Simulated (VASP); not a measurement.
# Pb (Fm-3m) in VASP: single point with LDA

Aim: the single point of Pb with LDA.

Everything below comes from runs of VASP 6.6.1. Logs are shortened: lines on timing, memory, paths and dates and some standing lists are left out, and cuts for length are marked.

## Step 1: The cell of the first run

Symmetry: Fm-3m, No. 225, cubic system. Conventional cell: a = 4.882 Å, b = 4.882 Å, c = 4.882 Å, α = 90.00°, β = 90.00°, γ = 90.00°. Within 4.5 Å of Pb (site symmetry m-3m) lie 12 Pb at 3.45 Å.

## Step 2: Single point, LDA

The input, INCAR:

```
ALGO     = Normal         # electronic algorithm
EDIFF    = 1E-6           # SCF threshold, eV
ENCUT    = 500            # plane-wave cutoff, eV
GGA      = CA             # functional
GGA_COMPAT= F            
ISIF     = 2              # what is computed and relaxed
ISMEAR   = 0              # smearing method
LASPH    = T              # aspherical terms in the spheres
LCHARG   = F              # write CHGCAR
LREAL    = F              # projectors in reciprocal space
LWAVE    = F              # write WAVECAR
NBANDS   = 13             # bands
NELM     = 120            # most SCF steps
PREC     = Accurate       # precision mode
SIGMA    = 0.1            # smearing width, eV
```

The input, KPOINTS:

```
k-points
0
Gamma
  14 14 14
```

The input, POSCAR:

```
Pb
1.0
    0.0000000000      2.4410409179      2.4410409179
    2.4410409179      0.0000000000      2.4410409179
    2.4410409179      2.4410409179      0.0000000000
Pb
1
Direct
    0.0000000000      0.0000000000      0.0000000000
```

Potentials or basis: VASP PAW LDA potentials, release 64 (Pb_d).

Started as:

```bash
cat potpaw_LDA.64/Pb_d/POTCAR > POTCAR
mpirun -np 1 vasp_std > vasp.out
```

OUTCAR:

```text
EDIFF = 1E-6
   ENCUT = 500
   GGA = CA
   ISIF = 2
   ISMEAR = 0
   LASPH = T
   LREAL = F
   NELM = 120
   PREC = Accurate

 ion  position               nearest neighbor table
   1  0.000  0.000  0.000-

  LATTYP: Found a face centered cubic cell.
 ALAT       =     4.8820818358

  Lattice vectors:

 A1 = (   0.0000000000,   2.4410409179,   2.4410409179)
 A2 = (   2.4410409179,   0.0000000000,   2.4410409179)
 A3 = (   2.4410409179,   2.4410409179,   0.0000000000)

Analysis of symmetry for initial positions (statically):
=====================================================================
 Subroutine PRICEL returns:
 Original cell was already a primitive cell.

 Routine SETGRP: Setting up the symmetry group for a
 face centered cubic supercell.

 Subroutine GETGRP returns: Found 48 space group operations
 (whereof 48 operations were pure point group operations)
 out of a pool of 48 trial point group operations.

The static configuration has the point symmetry O_h .

Analysis of symmetry for dynamics (positions and initial velocities):
=====================================================================
 Subroutine PRICEL returns:
 Original cell was already a primitive cell.

 Routine SETGRP: Setting up the symmetry group for a
 face centered cubic supercell.

 Subroutine GETGRP returns: Found 48 space group operations
 (whereof 48 operations were pure point group operations)
 out of a pool of 48 trial point group operations.

The dynamic configuration has the point symmetry O_h .

 Subroutine INISYM returns: Found 48 space group operations
 (whereof 48 operations are pure point group operations),
 and found     1 'primitive' translations

----------------------------------------------------------------------------------------

                                     Primitive cell

  volume of cell :      29.0908

  direct lattice vectors                    reciprocal lattice vectors
     0.000000000  2.441040918  2.441040918    -0.204830651  0.204830651  0.204830651
     2.441040918  0.000000000  2.441040918     0.204830651 -0.204830651  0.204830651
     2.441040918  2.441040918  0.000000000     0.204830651  0.204830651 -0.204830651

  length of vectors
     3.452153172  3.452153172  3.452153172     0.354777094  0.354777094  0.354777094

  position of ions in fractional coordinates (direct lattice)
     0.000000000  0.000000000  0.000000000

  ion indices of the primitive-cell ions
   primitive index   ion index
                 1           1

----------------------------------------------------------------------------------------

 KPOINTS: k-points

Automatic generation of k-mesh.
 Grid dimensions read from file:
 generate k-points for:   14   14   14

 Generating k-lattice:

  Cartesian coordinates                     Fractional coordinates (reciprocal lattice)
    -0.014630761  0.014630761  0.014630761     0.071428571  0.000000000  0.000000000
     0.014630761 -0.014630761  0.014630761     0.000000000  0.071428571  0.000000000
     0.014630761  0.014630761 -0.014630761     0.000000000  0.000000000  0.071428571

  Length of vectors
     0.025341221  0.025341221  0.025341221

  Shift w.r.t. Gamma in fractional coordinates (k-lattice)
     0.000000000  0.000000000  0.000000000

 Subroutine IBZKPT returns following result:
 ===========================================

 Found    104 irreducible k-points:

 Following reciprocal coordinates:
            Coordinates               Weight
  0.000000  0.000000  0.000000      1.000000
  0.071429  0.000000  0.000000      8.000000
  0.142857  0.000000  0.000000      8.000000
  0.214286  0.000000  0.000000      8.000000
  0.285714  0.000000  0.000000      8.000000
  0.357143  0.000000  0.000000      8.000000
[... 16 lines left out ...]
  0.214286  0.142857  0.000000     24.000000
  0.285714  0.142857  0.000000     24.000000
 [... further k-points ...]
   k-points           NKPTS =    104   k-points in BZ     NKDIM =    104   number of bands    NBANDS=     13
   number of dos      NEDOS =    301   number of ions     NIONS =      1
   total plane-waves  NPLWV =  21952
   dimension x,y,z NGX =    28 NGY =   28 NGZ =   28
   dimension x,y,z NGXF=    56 NGYF=   56 NGZF=   56
   ions per type =               1
   NGX,Y,Z   is equivalent  to a cutoff of  13.48, 13.48, 13.48 a.u.
   NGXF,Y,Z  is equivalent  to a cutoff of  26.97, 26.97, 26.97 a.u.
 SYSTEM =  unknown system
   PREC   = accura    normal or accurate (medium, high low for compatibility)
   ISTART =      0    job   : 0-new  1-cont  2-samecut
   ICHARG =      2    charge: 1-file 2-atom 10-const
   ISPIN  =      1    spin polarized calculation?
   LNONCOLLINEAR =      F non collinear calculations
   LSORBIT =      F    spin-orbit coupling
   LASPH  =      T    aspherical Exc in radial PAW
   ENCUT  =  500.0 eV  36.75 Ry    6.06 a.u.   6.29  6.29  6.29*2*pi/ulx,y,z
   NELM   =    120;   NELMIN=  2; NELMDL= -5     # of ELM steps
   EDIFF  = 0.1E-05   stopping-criterion for ELM
   LREAL  =      F    real-space projection
   EDIFFG = 0.1E-04   stopping-criterion for IOM
   NSW    =      0    number of steps for IOM
   IBRION =     -1    ionic relax: 0-MD 1-quasi-New 2-CG
   NFREE  =      0    steps in history (QN), initial steepest desc. (CG)
   ISIF   =      2    stress and relaxation
   ISYM   =      2    0-nonsym 1-usesym 2-fastsym
   POTIM  = 0.5000    time-step for ionic-motion
   TEBEG  =    0.0;   TEEND  =   0.0 temperature during run
   PSTRESS=    0.0 pullay stress
   NELECT =      14.0000    total number of electrons
   NUPDOWN=      -1.0000    fix difference up-down
   EMIN   =  10.00;   EMAX   =-10.00  energy-range for DOS
   EFERMI =   0.00;   METHOD = LEGACY
   ISMEAR =     0;   SIGMA  =   0.10  broadening in eV -4-tet -1-fermi 0-gaus
   EFERMI_NEDOS =   21; number of points for ismear=-14 and -15
   IALGO  =     38    algorithm
   IMIX   =      4    mixing-type and parameters
     AMIX     =   0.40;   BMIX     =  1.00
     AMIX_MAG =   1.60;   BMIX_MAG =  1.00
  volume/ion in A,a.u.               =      29.09       196.31
  Fermi-wavevector in a.u.,A,eV,Ry     =   1.282919  2.424365 22.393560  1.645880
  Thomas-Fermi vector in A             =   2.415202
   LORBIT       =      0    0 simple, 1 ext, 2 COOP (PROOUT), +10 PAW based schemes
   GGA     = CA    functional components
   LHFCALC =     F    Hartree Fock is set to
   AEXX    =    0.0000 exact exchange contribution
   IVDW    =     0    specifies the selected vdW correction
   LEPSILON=     F    determine dielectric tensor
   LRPA    =     F    only Hartree local field effects (RPA)
 non-spin polarized calculation
 Gauss-broadening in eV      SIGMA  =   0.10
  energy-cutoff  :      500.00
  volume of cell :       29.09
 maximum number of plane-waves:       754
 NGX is ok and might be reduce to    28

 number of electron      13.9999999 magnetization

 Free energy of the ion-electron system (eV)
  ---------------------------------------------------
  ext. energy  EPLUGINS =         0.00000000
  ---------------------------------------------------
  free energy    TOTEN  =        -4.25779438 eV

  energy without entropy =       -4.25579360  energy(sigma->0) =       -4.25679399

 E-fermi :   7.5362     XC(G=0): -10.6547

 val. band max:        7.5150881727   @ k =  -0.2857   0.2857   0.0714
 cond. band min:       7.5822545836   @ k =   0.3571   0.2143   0.0000
 fundamental gap:      0.0671664108
 Fermi energy:         7.5362387620

 k-point     1 :       0.0000    0.0000    0.0000
  band No.  band energies     occupation
      1      -9.5564      2.00000
      2      -9.5564      2.00000
      3      -9.5564      2.00000
      4      -9.3943      2.00000
      5      -9.3943      2.00000
      6      -4.5696      2.00000
      7      15.1650      0.00000
      8      15.1650      0.00000
      9      15.1650      0.00000
     10      17.3327      0.00000
     11      19.4858      0.00000
     12      20.3110      0.00000
     13      20.3110      0.00000

 k-point     2 :       0.0714    0.0000    0.0000
  band No.  band energies     occupation
      1      -9.5568      2.00000
      2      -9.5479      2.00000
      3      -9.5479      2.00000
      4      -9.3950      2.00000
      5      -9.3950      2.00000
      6      -4.4671      2.00000
      7      13.9511      0.00000
      8      15.0375      0.00000
      9      15.0375      0.00000
     10      17.1375      0.00000
     11      19.9402      0.00000
     12      20.5355      0.00000
     13      20.5355      0.00000

 k-point     3 :       0.1429    0.0000    0.0000
  band No.  band energies     occupation
      1      -9.5589      2.00000
      2      -9.5286      2.00000
      3      -9.5286      2.00000
      4      -9.3923      2.00000
      5      -9.3923      2.00000
      6      -4.1590      2.00000
      7      11.7166      0.00000
      8      14.7118      0.00000
      9      14.7118      0.00000
     10      16.9174      0.00000
     11      20.5026      0.00000
     12      21.0613      0.00000
     13      21.0705      0.00000
[... 305 lines left out ...]
 k-point    23 :       0.2143    0.1429    0.0000
  band No.  band energies     occupation
      1      -9.6035      2.00000
      2      -9.4753      2.00000
      3      -9.4671      2.00000
      4      -9.4404      2.00000
      5      -9.3501      2.00000
      6      -3.6464      2.00000
      7      10.9454      0.00000
      8      12.7879      0.00000
      9      13.1627      0.00000
     10      16.2825      0.00000
     11      17.3013      0.00000
     12      22.0857      0.00000
     13      22.8621      0.00000

 k-point    24 :       0.2857    0.1429    0.0000
  band No.  band energies     occupation
      1      -9.6048      2.00000
      2      -9.4904      2.00000
      3      -9.4579      2.00000
      4      -9.4111      2.00000
      5      -9.3158      2.00000
      6      -3.0692      2.00000
      7       8.8212      0.00000
      8      12.3516      0.00000
      9      12.6691      0.00000
     10      16.0879      0.00000
     11      17.7459      0.00000
     12      21.7006      0.00000
     13      22.1692      0.00000

 [... further k-points ...]
[... 5 lines left out ...]
  --------------------------------------------------------------------------------------
  -------------------------------------------------------------------------------------
  Total        0.0102112      0.0102112      0.0102112      0.0000000      0.0000000     -0.0000000
  in kB        0.5623808      0.5623808      0.5623808      0.0000000      0.0000000     -0.0000000
  external PRESSURE =       0.5623808 kB  Pullay stress =       0.0000000 kB

 VOLUME and BASIS-vectors are now :
 -----------------------------------------------------------------------------
  energy-cutoff  :      500.00
  volume of cell :       29.09
      direct lattice vectors                 reciprocal lattice vectors
     0.000000000  2.441040918  2.441040918    -0.204830651  0.204830651  0.204830651
     2.441040918  0.000000000  2.441040918     0.204830651 -0.204830651  0.204830651
     2.441040918  2.441040918  0.000000000     0.204830651  0.204830651 -0.204830651

 POSITION                                       TOTAL-FORCE (eV/Angst)
 -----------------------------------------------------------------------------------
      0.00000      0.00000      0.00000         0.000000      0.000000      0.000000
 -----------------------------------------------------------------------------------
    total drift:                               -0.000000     -0.000000     -0.000000

  FREE ENERGIE OF THE ION-ELECTRON SYSTEM (eV)
  ---------------------------------------------------
  free  energy   TOTEN  =        -4.2577943769 eV

  energy  without entropy=       -4.2557936027  energy(sigma->0) =       -4.25679399
```

Wall time 33 s (1 thread of Intel Xeon 8481C, shared host); peak memory 0.16 GiB.

Results:

* Free energy: -4.2578 eV
* Pressure: 0.1 GPa
* Band gap on the k mesh: zero (bands 7 and 8 overlap by 9.31 eV)

Caveat: spin-orbit coupling is left out, which moves the levels of the heavy elements.

The gap in the log of VASP goes by the Fermi energy; the results here count the filled bands.